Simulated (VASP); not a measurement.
# LaAl3N2 (R3m) in VASP: single point with PBE

Aim: the single point of LaAl3N2 with PBE.

All numbers are computed with VASP 6.6.1; they aren't measurements. Logs are shortened: lines on timing, memory, paths and dates and some standing lists are left out, and cuts for length are marked.

## Step 1: The cell of the first run

It takes space group R3m (No. 160, trigonal). The conventional cell has a = 6.783 Å, b = 6.783 Å, c = 7.728 Å, α = 90.00°, β = 90.00°, γ = 120.00°. La (site symmetry 3m) has 1 N at 2.37 Å and 3 Al at 3.19 Å within 3.2 Å. Within 2.7 Å of Al (site symmetry m) lie 3 N at 2.03 to 2.66 Å. N (site symmetry 3m) has 1 N at 1.37 Å within 1.8 Å. Within 1.8 Å of N (site symmetry 3m) lie 1 N at 1.37 Å.

The cell was generated, and may not be a known phase.

## Step 2: Single point, PBE

INCAR reads:

```
ALGO     = Normal         # electronic algorithm
EDIFF    = 1E-6           # SCF threshold, eV
ENCUT    = 600            # plane-wave cutoff, eV
GGA      = PE             # functional
GGA_COMPAT= False        
ISIF     = 2              # what is computed and relaxed
ISMEAR   = 0              # smearing method
LASPH    = True           # aspherical terms in the spheres
LCHARG   = False          # write CHGCAR
LMAXMIX  = 6              # l up to which the mixer works
LREAL    = False          # projectors in reciprocal space
LWAVE    = False          # write WAVECAR
NBANDS   = 24             # bands
NELM     = 200            # most SCF steps
PREC     = Accurate       # precision mode
SIGMA    = 0.2            # smearing width, eV
```

KPOINTS reads:

```
k-points
0
Gamma
  4 4 4
```

POSCAR reads:

```
LaAl3N2
1.0
    3.3913931682      1.9580217586      2.5758757314
   -3.3913931682      1.9580217586      2.5758757314
    0.0000000000     -3.9160435172      2.5758757314
La Al N
1 3 2
Direct
    0.0769136023      0.0769136023      0.0769136023
    0.5614032582     -0.0058751957      0.5614032582
    0.5614032582      0.5614032582     -0.0058751957
   -0.0058751957      0.5614032582      0.5614032582
    0.3840387533      0.3840387533      0.3840387533
    0.5618239338      0.5618239338      0.5618239338
```

Potentials or basis: VASP PAW PBE potentials, release 64 (La, Al, N).

Launch:

```sh
$ cat potpaw_PBE.64/La/POTCAR potpaw_PBE.64/Al/POTCAR potpaw_PBE.64/N/POTCAR > POTCAR
$ mpirun -np 1 vasp_std > vasp.out
```

OUTCAR:

```text
EDIFF = 1E-6
   ENCUT = 600
   GGA = PE
   ISIF = 2
   ISMEAR = 0
   LASPH = True
   LREAL = False
   NELM = 200
   PREC = Accurate

 ion  position               nearest neighbor table
   1  0.077  0.077  0.077-   5 2.37   4 3.19   2 3.19   3 3.19   4 3.33   2 3.33   3 3.33   3 3.41
                             3 3.41   4 3.41   2 3.41   2 3.41   4 3.41
   2  0.561  0.994  0.561-   6 2.03   5 2.22   4 2.94   3 2.94   1 3.19   3 3.27   3 3.27   4 3.27
                             4 3.27   1 3.33   1 3.41   1 3.41
   3  0.561  0.561  0.994-   6 2.03   5 2.22   2 2.94   4 2.94   1 3.19   2 3.27   4 3.27   4 3.27
                             2 3.27   1 3.33   1 3.41   1 3.41
   4  0.994  0.561  0.561-   6 2.03   5 2.22   2 2.94   3 2.94   1 3.19   3 3.27   3 3.27   2 3.27
                             2 3.27   1 3.33   1 3.41   1 3.41
   5  0.384  0.384  0.384-   6 1.37   4 2.22   2 2.22   3 2.22   1 2.37
   6  0.562  0.562  0.562-   5 1.37   4 2.03   2 2.03   3 2.03

  LATTYP: Found a trigonal (rhomboedric) cell.
 ALAT       =     4.6872734731
 COS(alpha) =    -0.0469976149

  Lattice vectors:

 A1 = (   3.3913931682,   1.9580217586,   2.5758757314)
 A2 = (  -3.3913931682,   1.9580217586,   2.5758757314)
 A3 = (   0.0000000000,  -3.9160435172,   2.5758757314)

Analysis of symmetry for initial positions (statically):
=====================================================================
 Subroutine PRICEL returns:
 Original cell was already a primitive cell.

 Routine SETGRP: Setting up the symmetry group for a
 trigonal (rhombohedral) supercell.

 Subroutine GETGRP returns: Found  6 space group operations
 (whereof  6 operations were pure point group operations)
 out of a pool of 12 trial point group operations.

The static configuration has the point symmetry C_3v.

Analysis of symmetry for dynamics (positions and initial velocities):
=====================================================================
 Subroutine PRICEL returns:
 Original cell was already a primitive cell.

 Routine SETGRP: Setting up the symmetry group for a
 trigonal (rhombohedral) supercell.

 Subroutine GETGRP returns: Found  6 space group operations
 (whereof  6 operations were pure point group operations)
 out of a pool of 12 trial point group operations.

The dynamic configuration has the point symmetry C_3v.

 Subroutine INISYM returns: Found  6 space group operations
 (whereof  6 operations are pure point group operations),
 and found     1 'primitive' translations

----------------------------------------------------------------------------------------

                                     Primitive cell

  volume of cell :     102.6294

  direct lattice vectors                    reciprocal lattice vectors
     3.391393168  1.958021759  2.575875731     0.147432036  0.085119926  0.129405829
    -3.391393168  1.958021759  2.575875731    -0.147432036  0.085119926  0.129405829
     0.000000000 -3.916043517  2.575875731     0.000000000 -0.170239851  0.129405829

  length of vectors
     4.687273473  4.687273473  4.687273473     0.213839836  0.213839836  0.213839836

  position of ions in fractional coordinates (direct lattice)
     0.076913602  0.076913602  0.076913602
     0.561403258  0.994124804  0.561403258
     0.561403258  0.561403258  0.994124804
     0.994124804  0.561403258  0.561403258
     0.384038753  0.384038753  0.384038753
     0.561823934  0.561823934  0.561823934

  ion indices of the primitive-cell ions
   primitive index   ion index
                 1           1
                 2           2
                 3           3
                 4           4
                 5           5
                 6           6

----------------------------------------------------------------------------------------

 KPOINTS: k-points

Automatic generation of k-mesh.
 Grid dimensions read from file:
 generate k-points for:    4    4    4

 Generating k-lattice:

  Cartesian coordinates                     Fractional coordinates (reciprocal lattice)
     0.036858009  0.021279981  0.032351457     0.250000000  0.000000000  0.000000000
    -0.036858009  0.021279981  0.032351457     0.000000000  0.250000000  0.000000000
     0.000000000 -0.042559963  0.032351457     0.000000000  0.000000000  0.250000000

  Length of vectors
     0.053459959  0.053459959  0.053459959

  Shift w.r.t. Gamma in fractional coordinates (k-lattice)
     0.000000000  0.000000000  0.000000000

 Subroutine IBZKPT returns following result:
 ===========================================

 Found     13 irreducible k-points:

 Following reciprocal coordinates:
            Coordinates               Weight
  0.000000  0.000000  0.000000      1.000000
  0.250000 -0.000000  0.000000      6.000000
  0.500000 -0.000000  0.000000      3.000000
  0.250000  0.250000  0.000000      6.000000
  0.500000  0.250000  0.000000     12.000000
 -0.250000  0.250000  0.000000      6.000000
  0.500000  0.500000  0.000000      3.000000
  0.250000  0.250000  0.250000      2.000000
  0.500000  0.250000  0.250000      6.000000
 -0.250000  0.250000  0.250000      6.000000
  0.500000  0.500000  0.250000      6.000000
 -0.250000  0.500000  0.250000      6.000000
  0.500000  0.500000  0.500000      1.000000
   k-points           NKPTS =     13   k-points in BZ     NKDIM =     13   number of bands    NBANDS=     24
   number of dos      NEDOS =    301   number of ions     NIONS =      6
   total plane-waves  NPLWV =  64000
   dimension x,y,z NGX =    40 NGY =   40 NGZ =   40
   dimension x,y,z NGXF=    80 NGYF=   80 NGZF=   80
   ions per type =               1   3   2
   NGX,Y,Z   is equivalent  to a cutoff of  14.19, 14.19, 14.19 a.u.
   NGXF,Y,Z  is equivalent  to a cutoff of  28.37, 28.37, 28.37 a.u.
 SYSTEM =  unknown system
   PREC   = accura    normal or accurate (medium, high low for compatibility)
   ISTART =      0    job   : 0-new  1-cont  2-samecut
   ICHARG =      2    charge: 1-file 2-atom 10-const
   ISPIN  =      1    spin polarized calculation?
   LNONCOLLINEAR =      F non collinear calculations
   LSORBIT =      F    spin-orbit coupling
   LASPH  =      T    aspherical Exc in radial PAW
   ENCUT  =  600.0 eV  44.10 Ry    6.64 a.u.   9.36  9.36  9.36*2*pi/ulx,y,z
   NELM   =    200;   NELMIN=  2; NELMDL= -5     # of ELM steps
   EDIFF  = 0.1E-05   stopping-criterion for ELM
   LREAL  =      F    real-space projection
   EDIFFG = 0.1E-04   stopping-criterion for IOM
   NSW    =      0    number of steps for IOM
   IBRION =     -1    ionic relax: 0-MD 1-quasi-New 2-CG
   NFREE  =      0    steps in history (QN), initial steepest desc. (CG)
   ISIF   =      2    stress and relaxation
   ISYM   =      2    0-nonsym 1-usesym 2-fastsym
   POTIM  = 0.5000    time-step for ionic-motion
   TEBEG  =    0.0;   TEEND  =   0.0 temperature during run
   PSTRESS=    0.0 pullay stress
   NELECT =      30.0000    total number of electrons
   NUPDOWN=      -1.0000    fix difference up-down
   EMIN   =  10.00;   EMAX   =-10.00  energy-range for DOS
   EFERMI =   0.00;   METHOD = LEGACY
   ISMEAR =     0;   SIGMA  =   0.20  broadening in eV -4-tet -1-fermi 0-gaus
   EFERMI_NEDOS =   21; number of points for ismear=-14 and -15
   IALGO  =     38    algorithm
   IMIX   =      4    mixing-type and parameters
     AMIX     =   0.40;   BMIX     =  1.00
     AMIX_MAG =   1.60;   BMIX_MAG =  1.00
  volume/ion in A,a.u.               =      17.10       115.43
  Fermi-wavevector in a.u.,A,eV,Ry     =   1.086487  2.053163 16.061060  1.180455
  Thomas-Fermi vector in A             =   2.222625
   LORBIT       =      0    0 simple, 1 ext, 2 COOP (PROOUT), +10 PAW based schemes
   GGA     = PE    functional components
   LHFCALC =     F    Hartree Fock is set to
   AEXX    =    0.0000 exact exchange contribution
   IVDW    =     0    specifies the selected vdW correction
   LEPSILON=     F    determine dielectric tensor
   LRPA    =     F    only Hartree local field effects (RPA)
 non-spin polarized calculation
 Gauss-broadening in eV      SIGMA  =   0.20
  energy-cutoff  :      600.00
  volume of cell :      102.63
 maximum number of plane-waves:      3445
 NGX is ok and might be reduce to    40

 number of electron      30.0000001 magnetization

 Free energy of the ion-electron system (eV)
  ---------------------------------------------------
  ext. energy  EPLUGINS =         0.00000000
  ---------------------------------------------------
  free energy    TOTEN  =       -32.89894710 eV

  energy without entropy =      -32.85112107  energy(sigma->0) =      -32.87503408

 E-fermi :   7.5196     XC(G=0): -10.1224

 val. band max:        7.3422820468   @ k =  -0.2500   0.5000   0.2500
 cond. band min:       7.5782151982   @ k =  -0.2500   0.2500   0.0000
 fundamental gap:      0.2359331514
 Fermi energy:         7.5195615315

 k-point     1 :       0.0000    0.0000    0.0000
  band No.  band energies     occupation
      1     -24.9121      2.00000
      2     -12.8361      2.00000
      3      -9.0778      2.00000
      4      -8.6756      2.00000
      5      -8.6756      2.00000
      6      -4.6375      2.00000
[... 16 lines left out ...]
     23       9.8285      0.00000
     24      10.2264      0.00000

 k-point     2 :       0.2500   -0.0000    0.0000
  band No.  band energies     occupation
      1     -24.9094      2.00000
      2     -12.8302      2.00000
      3      -9.0613      2.00000
      4      -8.7221      2.00000
      5      -8.6677      2.00000
      6      -4.8071      2.00000
[... 16 lines left out ...]
     23       9.9668      0.00000
     24      10.1881      0.00000
[... 268 lines left out ...]
     23       9.9574      0.00000
     24      10.1903      0.00000

 k-point    13 :       0.5000    0.5000    0.5000
  band No.  band energies     occupation
      1     -24.8968      2.00000
      2     -12.7460      2.00000
      3      -9.1481      2.00000
      4      -8.7893      2.00000
      5      -8.7893      2.00000
      6      -5.0436      2.00000
[... 16 lines left out ...]
     23       9.9466      0.00000
     24       9.9466      0.00000

------------------------ aborting loop because EDIFF is reached ----------------------------------------

  FORCE on cell =-STRESS in cart. coord.  units (eV):
  Direction    XX          YY          ZZ          XY          YZ          ZX
  --------------------------------------------------------------------------------------
  -------------------------------------------------------------------------------------
  Total       -0.0151438     -0.0151438     -0.0403243      0.0000000      0.0000000      0.0000000
  in kB       -0.2364145     -0.2364145     -0.6295144      0.0000000      0.0000000      0.0000000
  external PRESSURE =      -0.3674478 kB  Pullay stress =       0.0000000 kB

 VOLUME and BASIS-vectors are now :
 -----------------------------------------------------------------------------
  energy-cutoff  :      600.00
  volume of cell :      102.63
      direct lattice vectors                 reciprocal lattice vectors
     3.391393168  1.958021759  2.575875731     0.147432036  0.085119926  0.129405829
    -3.391393168  1.958021759  2.575875731    -0.147432036  0.085119926  0.129405829
     0.000000000 -3.916043517  2.575875731     0.000000000 -0.170239851  0.129405829

 POSITION                                       TOTAL-FORCE (eV/Angst)
 -----------------------------------------------------------------------------------
      0.00000      0.00000      0.59436         0.000000      0.000000      0.012046
     -1.46753      0.84728      5.45295         0.009024     -0.005210      0.001319
      0.00000     -1.69456      5.45295         0.000000      0.010421      0.001319
      1.46753      0.84728      5.45295        -0.009024     -0.005210      0.001319
      0.00000      0.00000      2.96771         0.000000     -0.000000     -0.126365
      0.00000      0.00000      4.34157         0.000000      0.000000      0.110362
 -----------------------------------------------------------------------------------
    total drift:                                0.000000      0.000000      0.001035

  FREE ENERGIE OF THE ION-ELECTRON SYSTEM (eV)
  ---------------------------------------------------
  free  energy   TOTEN  =       -32.8989470987 eV

  energy  without entropy=      -32.8511210684  energy(sigma->0) =      -32.87503408
```

Wall time 33 s (1 thread of Intel Xeon 8481C, shared host); peak memory 0.27 GiB.

What came out:

* Free energy: -32.8989 eV
* Pressure: 0.0 GPa
* Largest force: 0.126 eV/Å
* Band gap on the k mesh: zero (bands 15 and 16 overlap by 0.59 eV)

Forces on the atoms (eV/Å):
```
La   0.000  0.000  0.012
Al   0.009 -0.005  0.001
Al   0.000  0.010  0.001
Al  -0.009 -0.005  0.001
N    0.000  0.000 -0.126
N    0.000  0.000  0.110
```

Levels at points of the mesh, in eV from the Fermi level:
```
           k point  band 13  band 14  band 15  band 16  band 17  band 18
(0.00, 0.00, 0.00)    -0.33    -0.33     0.41     1.18     1.18     1.39
(0.50, 0.00, 0.00)    -1.54    -1.45    -0.40     0.18     0.25     1.44
(0.50, 0.50, 0.00)    -1.84    -0.98    -0.96     0.47     1.14     1.39
(0.50, 0.50, 0.50)    -1.38    -1.38     0.07     0.07     0.16     1.87
```

Caveat: spin-orbit coupling is left out, which moves the levels of the heavy elements.

The gap in the log of VASP goes by the Fermi energy; the results here count the filled bands.